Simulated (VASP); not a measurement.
# SiTe7: relaxation of cell and atoms with PBE

Crystal: SiTe7.

```xyz
8
Lattice="6.2600 0.0000 0.0000 0.0000 6.2600 0.0000 0.0000 0.0000 6.2600" Properties=species:S:1:pos:R:3 pbc="T T T"
Si    0.0000    0.0000    0.0000
Te    1.4398    4.8202    4.8202
Te    4.8202    4.8202    1.4398
Te    4.8202    1.4398    4.8202
Te    1.4398    1.4398    1.4398
Te    3.1300    0.0000    3.1300
Te    0.0000    3.1300    3.1300
Te    3.1300    3.1300    0.0000
```

```json
{
  "Program": "VASP 6.6.1",
  "Task": "relaxation of cell and atoms",
  "Functional": "PBE",
  "Potentials or basis": "VASP PAW PBE potentials, release 64 (Si, Te)",
  "Cutoff": "500 eV",
  "k mesh": "3 × 3 × 3",
  "Occupations": "gaussian, width 0.2 eV",
  "Spin": "no spin polarisation",
  "Dipole correction": "no",
  "Further INCAR settings": "ALGO = Normal; EDIFF = 1e-07; IBRION = 2; EDIFFG = -0.08; NSW = 36; ISIF = 3"
}
```

```json
{
 "Relaxed volume": "42.15 Å³/atom",
 "Relaxed cell": "a = 6.960 Å, b = 6.960 Å, c = 6.960 Å, α = 90.00°, β = 90.00°, γ = 90.00°",
 "Space group after relaxing (to 0.1 Å)": "P-43m (No. 215)",
 "Energy gained by relaxing": "578.7 meV/atom",
 "Ionic steps": "7",
 "Pressure after relaxing": "-0.1 GPa",
 "Largest force after relaxing": "0.007 eV/Å",
 "Band gap on the k mesh": "zero (bands 23 and 24 overlap by 0.52 eV)"
}
```

Forces in eV/Å, atoms in the order of the input:
```
Si   0.000  0.000  0.000
Te   0.004 -0.004 -0.004
Te  -0.004 -0.004  0.004
Te  -0.004  0.004 -0.004
Te   0.004  0.004  0.004
Te   0.000  0.000  0.000
Te   0.000  0.000  0.000
Te   0.000  0.000  0.000
```

Step by step:
```csv
step,energy change (eV),largest force (eV/Å),pressure (GPa),volume (Å³)
1,0.0000,2.0132,18.60,245.31
2,-3.6740,0.6795,-3.43,394.61
3,-4.3155,0.9461,-0.22,337.07
4,-4.3163,0.9332,-0.40,339.10
5,-4.4669,0.7344,-0.27,336.95
6,-4.6263,0.0168,0.31,332.15
7,-4.6292,0.0071,-0.12,337.16
```

Final structure:
```yaml
crystal:
  lattice:
    - [6.96007, 0.00000, 0.00000]
    - [0.00000, 6.96007, 0.00000]
    - [0.00000, 0.00000, 6.96007]
  atoms:
    - { symbol: Si, position: [0.00000, 0.00000, 0.00000] }
    - { symbol: Te, position: [0.21141, 0.78859, 0.78859] }
    - { symbol: Te, position: [0.78859, 0.78859, 0.21141] }
    - { symbol: Te, position: [0.78859, 0.21141, 0.78859] }
    - { symbol: Te, position: [0.21141, 0.21141, 0.21141] }
    - { symbol: Te, position: [0.50000, 0.00000, 0.50000] }
    - { symbol: Te, position: [0.00000, 0.50000, 0.50000] }
    - { symbol: Te, position: [0.50000, 0.50000, 0.00000] }
```

Levels at points of the mesh, in eV from the Fermi level:
| k point | band 20 | band 21 | band 22 | band 23 | band 24 | band 25 | band 26 | band 27 |
| --- | --- | --- | --- | --- | --- | --- | --- | --- |
| (0.00, 0.00, 0.00) | -1.12 | -1.12 | -1.12 | -0.29 | -0.29 | -0.29 | 1.05 | 1.86 |

Wall time 6.1 min on 1 thread of Intel Xeon 8481C, on a shared host, peak memory 0.33 GiB.

Caveat: the volume moved by over 15 % at a fixed basis, so the end points are rough; spin-orbit coupling is left out, which moves the levels of the heavy elements.
